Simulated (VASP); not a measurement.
# Al28Cl3 in VASP: further runs

The runs below take Al28Cl3 through single point, with PBE.

Program: VASP 6.6.1. These are calculated values, not measurements. Logs are shortened: lines on timing, memory, paths and dates and some standing lists are left out, and cuts for length are marked.

### 1 The cell of the first run

The cell holds a slab with vacuum, 31 atoms: a = 8.591 Å, b = 8.591 Å, c = 16.050 Å, α = 90.00°, β = 90.00°, γ = 90.00°.

### 2 Single point, PBE

Input file INCAR:

```
  ALGO = Normal
  EDIFF = 1E-6
  ENCUT = 400
  GGA = PE
  GGA_COMPAT = False
  ISIF = 2
  ISMEAR = 0
  LASPH = True
  LCHARG = False
  LREAL = Auto
  LWAVE = False
  NBANDS = 74
  NELM = 120
  NELMDL = -8
  PREC = Accurate
  SIGMA = 0.15
```

Input file KPOINTS:

```
k-points
0
Gamma
  3 3 1
```

Input file POSCAR:

```
Al28Cl3
1.0
    8.5913470000      0.0000000000      0.0000000000
    0.0000000000      8.5913470000      0.0000000000
    0.0000000000      0.0000000000     16.0500000000
Al Cl
28 3
Direct
    0.0000000000      0.0000000000      0.0623053000
    0.3333333000      0.0000000000      0.0623053000
    0.6666667000      0.0000000000      0.0623053000
    0.0000000000      0.3333333000      0.0623053000
    0.3333333000      0.3333333000      0.0623053000
    0.6666667000      0.3333333000      0.0623053000
    0.0000000000      0.6666667000      0.0623053000
    0.3333333000      0.6666667000      0.0623053000
    0.6666667000      0.6666667000      0.0623053000
    0.1707695940      0.1668886318      0.1975001622
    0.5023861268      0.1687872584      0.1976337383
    0.8365428209      0.1651911361      0.1945035939
    0.1660597420      0.5010289424      0.1943489151
    0.4985597184      0.5026529489      0.1943883555
    0.8315895205      0.4994036485      0.1927815199
    0.1652464407      0.8333377241      0.1932004925
    0.4992923655      0.8340548047      0.1948155718
    0.8349287112      0.8311653023      0.1925693517
    0.0035833204     -0.0005630373      0.3251082524
    0.3449007621      0.0084332606      0.3256537943
    0.6736771306     -0.0117701846      0.3237759449
   -0.0058299922      0.3345000370      0.3223084088
    0.3250003221      0.3436274376      0.3397266660
    0.6635269566      0.3284563243      0.3397375502
    0.0001443757      0.6674011649      0.3254164121
    0.3330409338      0.6696789193      0.3244710868
    0.6668026737      0.6577827621      0.3255276700
    0.4531260427      0.1261080745      0.4714802063
    0.4390951448     -0.0591195904      0.5595033691
    0.6760930915      0.2576201488      0.4956513594
    0.2803769051      0.3132823336      0.5024082045
```

Potentials or basis: VASP PAW PBE potentials, release 64 (Al, Cl).

The run is started by

```bash
> cat potpaw_PBE.64/Al/POTCAR potpaw_PBE.64/Cl/POTCAR > POTCAR
> mpirun -np 1 vasp_std > vasp.out
```

OUTCAR:

```text
EDIFF = 1E-6
   ENCUT = 400
   GGA = PE
   ISIF = 2
   ISMEAR = 0
   LASPH = True
   LREAL = Auto
   NELM = 120
   NELMDL = -8
   PREC = Accurate

 ion  position               nearest neighbor table
   1  0.000  0.000  0.062-   2 2.86   3 2.86   4 2.86   7 2.86  16 2.91  18 2.91  12 2.91  10 2.99

   2  0.333  0.000  0.062-   1 2.86   5 2.86   8 2.86   3 2.86  16 2.92  17 2.93  10 2.95  11 2.99

   3  0.667  0.000  0.062-   1 2.86   6 2.86   9 2.86   2 2.86  18 2.93  17 2.94  12 2.94  11 2.97
[... 45 lines left out ...]
  26  0.333  0.670  0.324-  23 2.81  25 2.86  27 2.87  17 2.89  14 2.91  20 2.91  16 2.91  13 2.92

  27  0.667  0.658  0.326-  24 2.84  21 2.84  25 2.87  26 2.87  14 2.88  15 2.90  17 2.96  18 2.98

  28  0.453  0.126  0.471-  29 2.13  31 2.24  30 2.26  20 2.71  23 3.03  21 3.26  24 3.28
  29  0.439  0.941  0.560-  28 2.13
  30  0.676  0.258  0.496-  28 2.26  24 2.58
  31  0.280  0.313  0.502-  28 2.24  23 2.65

  LATTYP: Found a simple tetragonal cell.
 ALAT       =     8.5913470000
 C/A-ratio  =     1.8681587416

  Lattice vectors:

 A1 = (   8.5913470000,   0.0000000000,   0.0000000000)
 A2 = (   0.0000000000,   8.5913470000,   0.0000000000)
 A3 = (   0.0000000000,   0.0000000000,  16.0500000000)

Analysis of symmetry for initial positions (statically):
=====================================================================
 Subroutine PRICEL returns:
 Original cell was already a primitive cell.

 Routine SETGRP: Setting up the symmetry group for a
 simple tetragonal supercell.

 Subroutine GETGRP returns: Found  1 space group operations
 (whereof  1 operations were pure point group operations)
 out of a pool of 16 trial point group operations.

The static configuration has the point symmetry C_1 .

Analysis of symmetry for dynamics (positions and initial velocities):
=====================================================================
 Subroutine PRICEL returns:
 Original cell was already a primitive cell.

 Routine SETGRP: Setting up the symmetry group for a
 simple tetragonal supercell.

 Subroutine GETGRP returns: Found  1 space group operations
 (whereof  1 operations were pure point group operations)
 out of a pool of 16 trial point group operations.

The dynamic configuration has the point symmetry C_1 .

 Subroutine INISYM returns: Found  1 space group operations
 (whereof  1 operations are pure point group operations),
 and found     1 'primitive' translations

[... 138 lines left out ...]
   ISIF   =      2    stress and relaxation
   ISYM   =      2    0-nonsym 1-usesym 2-fastsym
   POTIM  = 0.5000    time-step for ionic-motion
   TEBEG  =    0.0;   TEEND  =   0.0 temperature during run
   PSTRESS=    0.0 pullay stress
   NELECT =     105.0000    total number of electrons
   NUPDOWN=      -1.0000    fix difference up-down
   EMIN   =  10.00;   EMAX   =-10.00  energy-range for DOS
   EFERMI =   0.00;   METHOD = LEGACY
   ISMEAR =     0;   SIGMA  =   0.15  broadening in eV -4-tet -1-fermi 0-gaus
   EFERMI_NEDOS =   21; number of points for ismear=-14 and -15
   IALGO  =     38    algorithm
   IMIX   =      4    mixing-type and parameters
     AMIX     =   0.40;   BMIX     =  1.00
     AMIX_MAG =   1.60;   BMIX_MAG =  1.00
  volume/ion in A,a.u.               =      38.22       257.89
  Fermi-wavevector in a.u.,A,eV,Ry     =   0.729915  1.379339  7.248849  0.532775
  Thomas-Fermi vector in A             =   1.821755
   LORBIT       =      0    0 simple, 1 ext, 2 COOP (PROOUT), +10 PAW based schemes
   GGA     = PE    functional components
   LHFCALC =     F    Hartree Fock is set to
   AEXX    =    0.0000 exact exchange contribution
   IVDW    =     0    specifies the selected vdW correction
   LEPSILON=     F    determine dielectric tensor
   LRPA    =     F    only Hartree local field effects (RPA)
 non-spin polarized calculation
 Gauss-broadening in eV      SIGMA  =   0.15
  energy-cutoff  :      400.00
  volume of cell :     1184.67
 maximum number of plane-waves:     21538
   NGX = 29   NGY = 29   NGZ = 53

 number of electron     105.0000001 magnetization

 Free energy of the ion-electron system (eV)
  ---------------------------------------------------
  ext. energy  EPLUGINS =         0.00000000
  ---------------------------------------------------
  free energy    TOTEN  =      -107.39764840 eV

  energy without entropy =     -107.30484252  energy(sigma->0) =     -107.35124546

 E-fermi :   0.9127     XC(G=0):  -5.8126

 val. band max:        0.8700306063   @ k =  -0.3333   0.3333   0.0000
 cond. band min:       0.9250810369   @ k =   0.0000   0.0000   0.0000
 fundamental gap:      0.0550504306
 Fermi energy:         0.9127320202

 k-point     1 :       0.0000    0.0000    0.0000
  band No.  band energies     occupation
      1     -15.3945      2.00000
      2     -15.0188      2.00000
      3     -14.3772      2.00000
      4      -9.2966      2.00000
      5      -7.3998      2.00000
      6      -7.3376      2.00000
[... 324 lines left out ...]
     63       2.3075      0.00000
     64       2.4732      0.00000
 [bands above 64 left out]

------------------------ aborting loop because EDIFF is reached ----------------------------------------

  FORCE on cell =-STRESS in cart. coord.  units (eV):
  Direction    XX          YY          ZZ          XY          YZ          ZX
  --------------------------------------------------------------------------------------
  -------------------------------------------------------------------------------------
  Total      -21.5450154    -21.5790649     -0.1505404     -0.0634455      0.0269487     -0.0389285
  in kB      -29.1380064    -29.1840558     -0.2035946     -0.0858053      0.0364460     -0.0526479
  external PRESSURE =     -19.5085523 kB  Pullay stress =       0.0000000 kB

 VOLUME and BASIS-vectors are now :
 -----------------------------------------------------------------------------
  energy-cutoff  :      400.00
  volume of cell :     1184.67
      direct lattice vectors                 reciprocal lattice vectors
     8.591347000  0.000000000  0.000000000     0.116396183  0.000000000  0.000000000
     0.000000000  8.591347000  0.000000000     0.000000000  0.116396183  0.000000000
     0.000000000  0.000000000 16.050000000     0.000000000  0.000000000  0.062305296

 POSITION                                       TOTAL-FORCE (eV/Angst)
 -----------------------------------------------------------------------------------
      0.00000      0.00000      1.00000        -0.015457      0.092114     -0.024798
      2.86378      0.00000      1.00000         0.037903      0.041858      0.109452
      5.72756      0.00000      1.00000        -0.037145      0.065236      0.069613
      0.00000      2.86378      1.00000        -0.018964     -0.026721     -0.061460
      2.86378      2.86378      1.00000         0.015855     -0.008172      0.099902
      5.72756      2.86378      1.00000         0.020613      0.009648      0.019710
[... 23 lines left out ...]
      5.80855      2.21330      7.95520        -0.022738     -0.012386     -0.004774
      2.40882      2.69152      8.06365         0.019615     -0.016711     -0.005576
 -----------------------------------------------------------------------------------
    total drift:                                0.000283     -0.000514      0.006576

  FREE ENERGIE OF THE ION-ELECTRON SYSTEM (eV)
  ---------------------------------------------------
  free  energy   TOTEN  =      -107.3976483972 eV

  energy  without entropy=     -107.3048425185  energy(sigma->0) =     -107.35124546
```

Run time: 16 min. Hardware: 1 thread of Oxide Virtual Turin-like, shared host; peak memory 0.7 GiB.

Results:

```
Free energy            : -107.3976 eV
Largest force          : 0.123 eV/Å
Band gap on the k mesh : zero (an odd number of electrons rules out a gap without spin polarisation)
```

Forces in eV/Å, atoms in the order of the input:
```
Al  -0.015  0.092 -0.025
Al   0.038  0.042  0.109
Al  -0.037  0.065  0.070
Al  -0.019 -0.027 -0.061
Al   0.016 -0.008  0.100
Al   0.021  0.010  0.020
Al  -0.011 -0.074 -0.079
Al   0.065 -0.048 -0.040
Al  -0.053 -0.048 -0.092
Al   0.003 -0.001  0.005
Al  -0.001 -0.001 -0.003
Al   0.001  0.002 -0.002
Al   0.002  0.001 -0.002
Al   0.000  0.002  0.005
Al   0.001 -0.001  0.003
Al  -0.001 -0.003  0.001
Al  -0.002 -0.005 -0.005
Al   0.000 -0.002  0.001
Al   0.003 -0.001 -0.001
Al   0.003 -0.001 -0.006
Al   0.001  0.007  0.001
Al  -0.014  0.002  0.000
Al   0.005 -0.007  0.003
Al   0.005  0.004 -0.007
Al   0.000  0.001 -0.003
Al   0.002  0.009 -0.005
Al   0.000 -0.009  0.000
Al  -0.011  0.006  0.041
Cl   0.003  0.024 -0.019
Cl  -0.023 -0.012 -0.005
Cl   0.020 -0.017 -0.006
```

Levels at points of the mesh, in eV from the Fermi level:
| k point | band 50 | band 51 | band 52 | band 53 | band 54 | band 55 | band 56 | band 57 |
| --- | --- | --- | --- | --- | --- | --- | --- | --- |
| (0.00, 0.00, 0.00) | -0.53 | -0.50 | -0.46 | -0.27 | 0.01 | 0.16 | 0.19 | 0.24 |

Caveat: there is no dipole correction, which matters where the two faces differ.

### 3 Single point, PBE

Input file INCAR:

```
SYSTEM = Al28Cl3
PREC = Accurate
ENCUT = 400
EDIFF = 1E-6
ISMEAR = 0
SIGMA = 0.15
LREAL = Auto
LASPH = .True.
NELM = 120
ALGO = Normal
ISIF = 2
LWAVE = .False.
LCHARG = .True.
GGA = PE
LELF = .True.
LVHAR = .True.
NBANDS = 74
GGA_COMPAT = .False.
NELMDL = -8
```

Input file KPOINTS:

```
Automatic mesh
0
Gamma
  3 3 1
  0 0 0
```

Input file POSCAR:

```
Al28Cl3
1.0
    8.5913470000      0.0000000000      0.0000000000
    0.0000000000      8.5913470000      0.0000000000
    0.0000000000      0.0000000000     16.0500000000
Al Cl
28 3
Direct
    0.0000000000      0.0000000000      0.0623053000
    0.3333333500      0.0000000000      0.0623053000
    0.6666667000      0.0000000000      0.0623053000
    0.0000000000      0.3333333500      0.0623053000
    0.3333333500      0.3333333500      0.0623053000
    0.6666667000      0.3333333500      0.0623053000
    0.0000000000      0.6666667000      0.0623053000
    0.3333333500      0.6666667000      0.0623053000
    0.6666667000      0.6666667000      0.0623053000
    0.1668227490      0.1638029033      0.1943542483
    0.4996871576      0.1638228141      0.1949757303
    0.8355435138      0.1667624642      0.1941126344
    0.1711403319      0.4984618558      0.2012439751
    0.4953940836      0.4992407695      0.2012448387
    0.8341632780      0.4995306026      0.1920598991
    0.1640746973      0.8324225243      0.1918435622
    0.5004354604      0.8317009298      0.1921845865
    0.8328698920      0.8314394903      0.1928782430
    0.0011549323     -0.0025919820      0.3248301059
    0.3289817730     -0.0048766756      0.3288571980
    0.6640755007     -0.0064278210      0.3240542630
    0.0008847070      0.3275859139      0.3256761557
    0.3411911237      0.3219237707      0.3383914288
    0.6727965357      0.3313806936      0.3264006386
   -0.0078272706      0.6664083190      0.3251725305
    0.3326961298      0.6786990277      0.3308476079
    0.6703069623      0.6646635353      0.3247972828
    0.5204716743      0.1471365898      0.4524638386
    0.3217262118      0.5260130817      0.4497483388
    0.6811951473      0.2659992331      0.5338219405
    0.3632786852      0.0096876171      0.5284437025
```

Potentials or basis: VASP PAW PBE potentials, release 64 (Al, Cl).

The run is started by

```bash
> cat potpaw_PBE.64/Al/POTCAR potpaw_PBE.64/Cl/POTCAR > POTCAR
> mpirun -np 1 vasp_std > vasp.out
```

It took 17 min on 1 thread of Oxide Virtual Turin-like, shared host; peak memory 0.7 GiB.

Results (log left out):

```
Free energy            : -107.3146 eV
Largest force          : 0.142 eV/Å
Band gap on the k mesh : zero (an odd number of electrons rules out a gap without spin polarisation)
```

Forces on the atoms (eV/Å):
```
Al   0.004  0.019 -0.055
Al   0.046  0.059 -0.075
Al  -0.052  0.006 -0.015
Al   0.061  0.014 -0.009
Al   0.010  0.064  0.127
Al  -0.068 -0.026  0.100
Al   0.029 -0.030 -0.107
Al   0.012 -0.122  0.055
Al  -0.039  0.023 -0.014
Al   0.000 -0.001 -0.002
Al   0.001 -0.001 -0.003
Al  -0.003 -0.001  0.002
Al   0.001  0.000 -0.002
Al   0.001 -0.001 -0.001
Al  -0.004  0.002 -0.001
Al  -0.001  0.001  0.000
Al   0.001 -0.001 -0.003
Al   0.000 -0.003  0.003
Al   0.001 -0.001 -0.002
Al  -0.001 -0.001 -0.004
Al   0.001  0.002  0.002
Al  -0.003 -0.001 -0.001
Al   0.001  0.005  0.010
Al   0.000  0.001  0.000
Al  -0.005  0.002 -0.004
Al   0.000 -0.009  0.016
Al  -0.002  0.002  0.000
Al   0.001 -0.006  0.035
Cl   0.006  0.000 -0.015
Cl  -0.027 -0.019 -0.022
Cl   0.031  0.025 -0.014
```

Levels at points of the mesh, in eV from the Fermi level:
```
           k point  band 48  band 49  band 50  band 51  band 52  band 53  band 54  band 55  band 56  band 57
(0.00, 0.00, 0.00)    -0.94    -0.69    -0.53    -0.47    -0.41    -0.34     0.07     0.10     0.23     0.25
```

Caveat: there is no dipole correction, which matters where the two faces differ.

The gap in the log of VASP goes by the Fermi energy; the results here count the filled bands.